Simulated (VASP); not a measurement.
Set up this calculation in VASP 6.6.1, as the native input.

```yaml
Task: single point
Functional: PBEsol
Potentials_or_basis: VASP PAW PBE potentials, release 64 (Ir)
Cutoff: 500 eV
k_mesh: 18 × 18 × 18
Occupations: gaussian, width 0.05 eV
Spin: no spin polarisation
Dipole_correction: no
Further_INCAR_settings: ALGO = Normal; EDIFF = 1e-06; NBANDS = 10
```

The structure of Ir lies in POSCAR:

```
Ir
1.0
    0.0000000000      1.9074022808      1.9074022808
    1.9074022808      0.0000000000      1.9074022808
    1.9074022808      1.9074022808      0.0000000000
Ir
1
Direct
    0.0000000000      0.0000000000      0.0000000000
```

The input as run:

INCAR

```
SYSTEM = Ir
  PREC = Accurate
  ENCUT = 500
  EDIFF = 1E-6
  ISMEAR = 0
  SIGMA = 0.05
  LREAL = .False.
  LASPH = .True.
  NELM = 120
  ALGO = Normal
  ISIF = 2
  LWAVE = .False.
  LCHARG = .False.
  GGA = PS
  NBANDS = 10
  GGA_COMPAT = .False.
```

KPOINTS

```
Automatic mesh
0
Gamma
  18 18 18
  0 0 0
```

Potentials or basis: VASP PAW PBE potentials, release 64 (Ir).

Command:

```bash
$ cat potpaw_PBE.64/Ir/POTCAR > POTCAR
$ mpirun -np 1 vasp_std > vasp.out
```

It gave:

* Pressure: 5.9 GPa
* Band gap on the k mesh: zero (an odd number of electrons rules out a gap without spin polarisation)

Caveat: the cell stands under pressure; the PAW data sets were made with another functional, which shifts forces and pressure a little; spin-orbit coupling is left out, which moves the levels of the heavy elements.

Run time: 17 s on 1 thread of Intel Xeon 8481C (shared host), peak memory 0.15 GiB.
